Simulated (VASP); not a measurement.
A run of VASP 6.6.1 is set up as follows.

File INCAR:

```
SYSTEM = MoC2
PREC = Accurate ; ENCUT = 600
EDIFF = 1E-7 ; ISMEAR = 0
SIGMA = 0.1 ; LREAL = .FALSE.
LASPH = .TRUE. ; NELM = 120
ALGO = Normal ; ISIF = 3
LWAVE = .FALSE. ; LCHARG = .FALSE.
GGA = PE ; IBRION = 2
NSW = 90 ; EDIFFG = -0.04
GGA_COMPAT = .FALSE. ; NELMIN = 4
```

File KPOINTS:

```
Automatic mesh
0
G
  6 6 6
  0 0 0
```

Contents of POSCAR:

```
MoC2
1.0
    3.6898031143      0.0000000000      0.0000000000
   -1.8449015571      3.1954632319      0.0000000000
    0.0000000000      0.0000000000      2.9766142915
Mo C
1 2
Direct
    0.0000000000      0.0000000000      0.5000000000
    0.3333333333      0.6666666667      0.5000000000
    0.6666666667      0.3333333333      0.5000000000
```

Potentials or basis: VASP PAW PBE potentials, release 64 (Mo_sv, C).

Launch:

```console
$ cat potpaw_PBE.64/Mo_sv/POTCAR potpaw_PBE.64/C/POTCAR > POTCAR
$ mpirun -np 1 vasp_std > vasp.out
```

Problem. Estimate the relaxed cell.

Solution. a = 3.689 Å, b = 3.689 Å, c = 2.923 Å, α = 90.00°, β = 90.00°, γ = 120.00°.

Problem. Predict the band gap on the k mesh.

Solution. Zero (bands 11 and 12 overlap by 2.84 eV).

The path:
```
step  energy change (eV)  largest force (eV/Å)  pressure (GPa)  volume (Å³)
   1              0.0000                0.0000           -1.33        35.10
   2             -0.0050                0.0000            0.17        34.60
   3             -0.0055                0.0000            0.80        34.41
   4             -0.0048                0.0000           -1.31        34.50
   5             -0.0063                0.0000           -0.10        34.45
```

The PBE cell relaxation behind this (3 atoms in its input) needed 60 s on one MPI rank of Intel Xeon (Emerald Rapids). The host was shared with other jobs, which can slow a run.
